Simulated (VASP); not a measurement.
# Al (Pmmm) in VASP: single point with PBE

Aim: the single point of Al with PBE.

Program: VASP 6.6.1. These are calculated values, not measurements. Logs are shortened: lines on timing, memory, paths and dates and some standing lists are left out, and cuts for length are marked.

### 1 The cell of the first run

Symmetry: Pmmm, No. 47, orthorhombic system. The conventional cell has a = 2.717 Å, b = 6.371 Å, c = 6.399 Å, α = 90.00°, β = 90.00°, γ = 90.00°. Al (site symmetry m2m) has 5 Al at 2.64 to 2.72 Å within 3.5 Å. Al (site symmetry mm2) has 5 Al at 2.64 to 2.72 Å within 3.5 Å.

### 2 Single point, PBE

The input, INCAR:

```
SYSTEM = Al
ALGO     = Normal         ! electronic algorithm
EDIFF    = 1E-6           ! SCF threshold, eV
ENCUT    = 500            ! plane-wave cutoff, eV
GGA      = PE             ! functional
GGA_COMPAT= .FALSE.      
ISIF     = 2              ! what is computed and relaxed
ISMEAR   = 0              ! smearing method
LASPH    = .TRUE.         ! aspherical terms in the spheres
LCHARG   = .FALSE.        ! write CHGCAR
LREAL    = .FALSE.        ! projectors in reciprocal space
LWAVE    = .FALSE.        ! write WAVECAR
NBANDS   = 14             ! bands
NELM     = 120            ! most SCF steps
PREC     = Accurate       ! precision mode
SIGMA    = 0.1            ! smearing width, eV
```

The input, KPOINTS:

```
k-points
0
G
  16 8 8
  0 0 0
```

The input, POSCAR:

```
Al
1.0
    2.7167012808      0.0000000000      0.0000000000
    0.0000000000      6.3710982049      0.0000000000
    0.0000000000      0.0000000000      6.3990184329
Al
4
Direct
    0.0000000000      0.2931202817      0.0000000000
    0.0000000000      0.7068797183      0.0000000000
    0.0000000000      0.0000000000      0.7061784450
    0.0000000000      0.0000000000      0.2938215550
```

Potentials or basis: VASP PAW PBE potentials, release 64 (Al).

Run with:

```console
$ cat potpaw_PBE.64/Al/POTCAR > POTCAR
$ mpirun -np 1 vasp_std > vasp.out
```

OUTCAR:

```text
SYSTEM = Al
   EDIFF = 1E-6
   ENCUT = 500
   GGA = PE
   ISIF = 2
   ISMEAR = 0
   LASPH = .TRUE.
   LREAL = .FALSE.
   NELM = 120
   PREC = Accurate

 ion  position               nearest neighbor table
   1  0.000  0.293  0.000-   2 2.64   3 2.65   4 2.65
   2  0.000  0.707  0.000-   1 2.64   3 2.65   4 2.65
   3  0.000  0.000  0.706-   4 2.64   2 2.65   1 2.65
   4  0.000  0.000  0.294-   3 2.64   2 2.65   1 2.65

  LATTYP: Found a simple orthorhombic cell.
 ALAT       =     2.7167012808
 B/A-ratio  =     2.3451596427
 C/A-ratio  =     2.3554368963

  Lattice vectors:

 A1 = (   2.7167012808,   0.0000000000,   0.0000000000)
 A2 = (   0.0000000000,   6.3710982049,   0.0000000000)
 A3 = (   0.0000000000,   0.0000000000,   6.3990184329)

Analysis of symmetry for initial positions (statically):
=====================================================================
 Subroutine PRICEL returns:
 Original cell was already a primitive cell.

 Routine SETGRP: Setting up the symmetry group for a
 simple orthorhombic supercell.

 Subroutine GETGRP returns: Found  8 space group operations
 (whereof  8 operations were pure point group operations)
 out of a pool of  8 trial point group operations.

The static configuration has the point symmetry D_2h.

Analysis of symmetry for dynamics (positions and initial velocities):
=====================================================================
 Subroutine PRICEL returns:
 Original cell was already a primitive cell.

 Routine SETGRP: Setting up the symmetry group for a
 simple orthorhombic supercell.

 Subroutine GETGRP returns: Found  8 space group operations
 (whereof  8 operations were pure point group operations)
 out of a pool of  8 trial point group operations.

The dynamic configuration has the point symmetry D_2h.

 Subroutine INISYM returns: Found  8 space group operations
 (whereof  8 operations are pure point group operations),
 and found     1 'primitive' translations

----------------------------------------------------------------------------------------

                                     Primitive cell

  volume of cell :     110.7566

  direct lattice vectors                    reciprocal lattice vectors
     2.716701281  0.000000000  0.000000000     0.368093469  0.000000000  0.000000000
     0.000000000  6.371098205  0.000000000     0.000000000  0.156958811  0.000000000
     0.000000000  0.000000000  6.399018433     0.000000000  0.000000000  0.156273968

  length of vectors
     2.716701281  6.371098205  6.399018433     0.368093469  0.156958811  0.156273968

  position of ions in fractional coordinates (direct lattice)
     0.000000000  0.293120282  0.000000000
     0.000000000  0.706879718  0.000000000
     0.000000000  0.000000000  0.706178445
     0.000000000  0.000000000  0.293821555

  ion indices of the primitive-cell ions
   primitive index   ion index
                 1           1
                 2           2
                 3           3
                 4           4

----------------------------------------------------------------------------------------

 KPOINTS: k-points

Automatic generation of k-mesh.
 Grid dimensions read from file:
 generate k-points for:   16    8    8

 Generating k-lattice:

  Cartesian coordinates                     Fractional coordinates (reciprocal lattice)
     0.023005842  0.000000000  0.000000000     0.062500000  0.000000000  0.000000000
     0.000000000  0.019619851  0.000000000     0.000000000  0.125000000  0.000000000
     0.000000000  0.000000000  0.019534246     0.000000000  0.000000000  0.125000000

  Length of vectors
     0.023005842  0.019619851  0.019534246

  Shift w.r.t. Gamma in fractional coordinates (k-lattice)
     0.000000000  0.000000000  0.000000000

 Subroutine IBZKPT returns following result:
 ===========================================

 Found    225 irreducible k-points:

 Following reciprocal coordinates:
            Coordinates               Weight
  0.000000  0.000000  0.000000      1.000000
  0.062500  0.000000  0.000000      2.000000
  0.125000  0.000000  0.000000      2.000000
  0.187500  0.000000  0.000000      2.000000
  0.250000  0.000000  0.000000      2.000000
  0.312500  0.000000  0.000000      2.000000
[... 16 lines left out ...]
  0.250000  0.250000  0.000000      4.000000
  0.312500  0.250000  0.000000      4.000000
 [... further k-points ...]
   k-points           NKPTS =    225   k-points in BZ     NKDIM =    225   number of bands    NBANDS=     14
   number of dos      NEDOS =    301   number of ions     NIONS =      4
   total plane-waves  NPLWV =  46080
   dimension x,y,z NGX =    20 NGY =   48 NGZ =   48
   dimension x,y,z NGXF=    40 NGYF=   96 NGZF=   96
   ions per type =               4
   NGX,Y,Z   is equivalent  to a cutoff of  12.24, 12.53, 12.47 a.u.
   NGXF,Y,Z  is equivalent  to a cutoff of  24.48, 25.05, 24.94 a.u.
 SYSTEM =  Al
   PREC   = accura    normal or accurate (medium, high low for compatibility)
   ISTART =      0    job   : 0-new  1-cont  2-samecut
   ICHARG =      2    charge: 1-file 2-atom 10-const
   ISPIN  =      1    spin polarized calculation?
   LNONCOLLINEAR =      F non collinear calculations
   LSORBIT =      F    spin-orbit coupling
   LASPH  =      T    aspherical Exc in radial PAW
   ENCUT  =  500.0 eV  36.75 Ry    6.06 a.u.   4.95 11.62 11.67*2*pi/ulx,y,z
   NELM   =    120;   NELMIN=  2; NELMDL= -5     # of ELM steps
   EDIFF  = 0.1E-05   stopping-criterion for ELM
   LREAL  =      F    real-space projection
   EDIFFG = 0.1E-04   stopping-criterion for IOM
   NSW    =      0    number of steps for IOM
   IBRION =     -1    ionic relax: 0-MD 1-quasi-New 2-CG
   NFREE  =      0    steps in history (QN), initial steepest desc. (CG)
   ISIF   =      2    stress and relaxation
   ISYM   =      2    0-nonsym 1-usesym 2-fastsym
   POTIM  = 0.5000    time-step for ionic-motion
   TEBEG  =    0.0;   TEEND  =   0.0 temperature during run
   PSTRESS=    0.0 pullay stress
   NELECT =      12.0000    total number of electrons
   NUPDOWN=      -1.0000    fix difference up-down
   EMIN   =  10.00;   EMAX   =-10.00  energy-range for DOS
   EFERMI =   0.00;   METHOD = LEGACY
   ISMEAR =     0;   SIGMA  =   0.10  broadening in eV -4-tet -1-fermi 0-gaus
   EFERMI_NEDOS =   21; number of points for ismear=-14 and -15
   IALGO  =     38    algorithm
   IMIX   =      4    mixing-type and parameters
     AMIX     =   0.40;   BMIX     =  1.00
     AMIX_MAG =   1.60;   BMIX_MAG =  1.00
  volume/ion in A,a.u.               =      27.69       186.86
  Fermi-wavevector in a.u.,A,eV,Ry     =   0.780451  1.474838  8.287350  0.609103
  Thomas-Fermi vector in A             =   1.883764
   LORBIT       =      0    0 simple, 1 ext, 2 COOP (PROOUT), +10 PAW based schemes
   GGA     = PE    functional components
   LHFCALC =     F    Hartree Fock is set to
   AEXX    =    0.0000 exact exchange contribution
   IVDW    =     0    specifies the selected vdW correction
   LEPSILON=     F    determine dielectric tensor
   LRPA    =     F    only Hartree local field effects (RPA)
 non-spin polarized calculation
 Gauss-broadening in eV      SIGMA  =   0.10
  energy-cutoff  :      500.00
  volume of cell :      110.76
 maximum number of plane-waves:      2848
 NGX is ok and might be reduce to    20

 number of electron      12.0000000 magnetization

 Free energy of the ion-electron system (eV)
  ---------------------------------------------------
  ext. energy  EPLUGINS =         0.00000000
  ---------------------------------------------------
  free energy    TOTEN  =       -12.82544677 eV

  energy without entropy =      -12.81806164  energy(sigma->0) =      -12.82175421

 E-fermi :   3.2129     XC(G=0):  -7.7744

 val. band max:        3.2021918696   @ k =   0.4375   0.0000   0.0000
 cond. band min:       3.2199769130   @ k =   0.3125   0.3750   0.3750
 fundamental gap:      0.0177850434
 Fermi energy:         3.2128547945

 k-point     1 :       0.0000    0.0000    0.0000
  band No.  band energies     occupation
      1      -5.7818      2.00000
      2      -2.7802      2.00000
      3      -2.1660      2.00000
      4      -2.1380      2.00000
      5      -0.4414      2.00000
      6       1.9190      2.00000
      7       3.8152      0.00000
      8       3.8247      0.00000
      9       6.2297      0.00000
     10       8.1851      0.00000
     11       8.2148      0.00000
     12       8.3140      0.00000
     13       9.7705      0.00000
     14      11.2872      0.00000

 k-point     2 :       0.0625    0.0000    0.0000
  band No.  band energies     occupation
      1      -5.7043      2.00000
      2      -2.7038      2.00000
      3      -2.0897      2.00000
      4      -2.0616      2.00000
      5      -0.3701      2.00000
      6       1.9898      2.00000
      7       3.8871      0.00000
      8       3.8965      0.00000
      9       6.3032      0.00000
     10       8.1944      0.00000
     11       8.2662      0.00000
     12       8.3646      0.00000
     13       9.6032      0.00000
     14      11.0922      0.00000
[... 343 lines left out ...]
      1      -4.3966      2.00000
      2      -2.3668      2.00000
      3      -0.8993      2.00000
      4      -0.5877      2.00000
      5       1.5223      2.00000
      6       2.5195      2.00000
      7       4.5735      0.00000
      8       5.0565      0.00000
      9       5.8634      0.00000
     10       6.3891      0.00000
     11       7.1804      0.00000
     12       8.0610      0.00000
     13       8.0610      0.00000
     14       9.5112      0.00000

 k-point    24 :       0.3125    0.2500    0.0000
  band No.  band energies     occupation
      1      -3.7117      2.00000
      2      -1.6862      2.00000
      3      -0.2252      2.00000
      4       0.0716      2.00000
      5       2.1247      2.00000
      6       3.1421      1.68276
      7       3.4761      0.00020
      8       4.8914      0.00000
      9       5.5010      0.00000
     10       5.9332      0.00000
     11       6.7655      0.00000
     12       7.4628      0.00000
     13       8.1160      0.00000
     14       9.3004      0.00000

 [... further k-points ...]

------------------------ aborting loop because EDIFF is reached ----------------------------------------

  FORCE on cell =-STRESS in cart. coord.  units (eV):
  Direction    XX          YY          ZZ          XY          YZ          ZX
  --------------------------------------------------------------------------------------
  -------------------------------------------------------------------------------------
  Total       -0.0067778      0.0015045     -0.0321272     -0.0000000      0.0000000      0.0000000
  in kB       -0.0980453      0.0217644     -0.4647444     -0.0000000      0.0000000      0.0000000
  external PRESSURE =      -0.1803418 kB  Pullay stress =       0.0000000 kB

 VOLUME and BASIS-vectors are now :
 -----------------------------------------------------------------------------
  energy-cutoff  :      500.00
  volume of cell :      110.76
      direct lattice vectors                 reciprocal lattice vectors
     2.716701281  0.000000000  0.000000000     0.368093469  0.000000000  0.000000000
     0.000000000  6.371098205  0.000000000     0.000000000  0.156958811  0.000000000
     0.000000000  0.000000000  6.399018433     0.000000000  0.000000000  0.156273968

 POSITION                                       TOTAL-FORCE (eV/Angst)
 -----------------------------------------------------------------------------------
      0.00000      1.86750      0.00000         0.000000      0.002269     -0.000000
      0.00000      4.50360      0.00000         0.000000     -0.002269      0.000000
      0.00000      0.00000      4.51885         0.000000      0.000000     -0.001747
      0.00000      0.00000      1.88017         0.000000      0.000000      0.001747
 -----------------------------------------------------------------------------------
    total drift:                                0.000000     -0.000000     -0.000000

  FREE ENERGIE OF THE ION-ELECTRON SYSTEM (eV)
  ---------------------------------------------------
  free  energy   TOTEN  =       -12.8254467732 eV

  energy  without entropy=      -12.8180616427  energy(sigma->0) =      -12.82175421
```

It took 4.4 min on 1 thread of Intel Xeon 8481C, shared host; peak memory 0.37 GiB.

Results:

```yaml
Free_energy: -12.8254 eV
Pressure: 0.0 GPa
Band_gap_on_the_k_mesh: zero (bands 6 and 7 overlap by 1.59 eV)
```

Forces in eV/Å, atoms in the order of the input:
```
Al   0.000  0.002  0.000
Al   0.000 -0.002  0.000
Al   0.000  0.000 -0.002
Al   0.000  0.000  0.002
```

Levels at points of the mesh, in eV from the Fermi level:
| k point | band 2 | band 3 | band 4 | band 5 | band 6 | band 7 | band 8 | band 9 | band 10 | band 11 |
| --- | --- | --- | --- | --- | --- | --- | --- | --- | --- | --- |
| (0.00, 0.00, 0.00) | -5.99 | -5.38 | -5.35 | -3.65 | -1.29 | 0.60 | 0.61 | 3.02 | 4.97 | 5.00 |
| (0.50, 0.00, 0.00) | -3.68 | -1.44 | -1.03 | -0.78 | -0.74 | -0.53 | -0.51 | -0.06 | 2.26 | 2.57 |
| (0.00, 0.50, 0.00) | -7.38 | -5.27 | -4.89 | -2.20 | -1.66 | 0.03 | 0.79 | 3.39 | 3.79 | 4.88 |
| (0.50, 0.50, 0.00) | -3.31 | -2.79 | -2.28 | -0.68 | -0.60 | -0.47 | 0.18 | 1.50 | 1.85 | 3.87 |
| (0.00, 0.00, 0.50) | -7.38 | -5.24 | -4.87 | -2.19 | -1.70 | -0.03 | 0.79 | 3.38 | 3.75 | 4.94 |
| (0.50, 0.00, 0.50) | -3.32 | -2.80 | -2.29 | -0.67 | -0.57 | -0.45 | 0.20 | 1.51 | 1.81 | 3.87 |
| (0.00, 0.50, 0.50) | -7.34 | -7.33 | -2.94 | -1.29 | -1.24 | -1.15 | 0.99 | 2.31 | 3.68 | 3.73 |
| (0.50, 0.50, 0.50) | -2.74 | -2.73 | -2.73 | -2.26 | -2.25 | 0.87 | 2.13 | 2.18 | 2.24 | 3.05 |
